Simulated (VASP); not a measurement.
Input of a VASP 6.6.1 run:

File INCAR:

```
PREC = Accurate
ENCUT = 500
EDIFF = 1E-6
ISMEAR = 0
SIGMA = 0.1
LREAL = False
LASPH = True
NELM = 120
ALGO = Normal
ISIF = 2
LWAVE = False
LCHARG = False
GGA = PE
NBANDS = 18
GGA_COMPAT = False
```

Contents of KPOINTS:

```
regular mesh
0
Gamma
  10 10 6
```

POSCAR

```
RbBaAl
1.0
    4.7194214654      0.0000000000      0.0000000000
    0.0000000000      4.7194214654      0.0000000000
    0.0000000000      0.0000000000      8.1593168494
Rb Ba Al
1 1 1
Direct
    0.5000000000      0.5000000000      0.5000000000
    0.5000000000      0.5000000000      0.0000000000
    0.0000000000      0.0000000000      0.0000000000
```

Potentials or basis: VASP PAW PBE potentials, release 64 (Rb_sv, Ba_sv, Al).

Command:

```console
$ cat potpaw_PBE.64/Rb_sv/POTCAR potpaw_PBE.64/Ba_sv/POTCAR potpaw_PBE.64/Al/POTCAR > POTCAR
$ mpirun -np 1 vasp_std > vasp.out
```

Estimate the pressure.

0.1 GPa.

Estimate the band gap on the k mesh.

zero (bands 11 and 12 overlap by 0.59 eV).

Stress tensor (GPa, compression positive):
```
0.10 0.00 0.00
0.00 0.10 0.00
0.00 0.00 0.02
```

Caveat: spin-orbit coupling is left out, which moves the levels of the heavy elements.

Run time: the PBE single point behind this (3 atoms in its input) took 3.4 min of wall time on one MPI rank of Intel Xeon 8481C. The host was shared, so the time is rough.
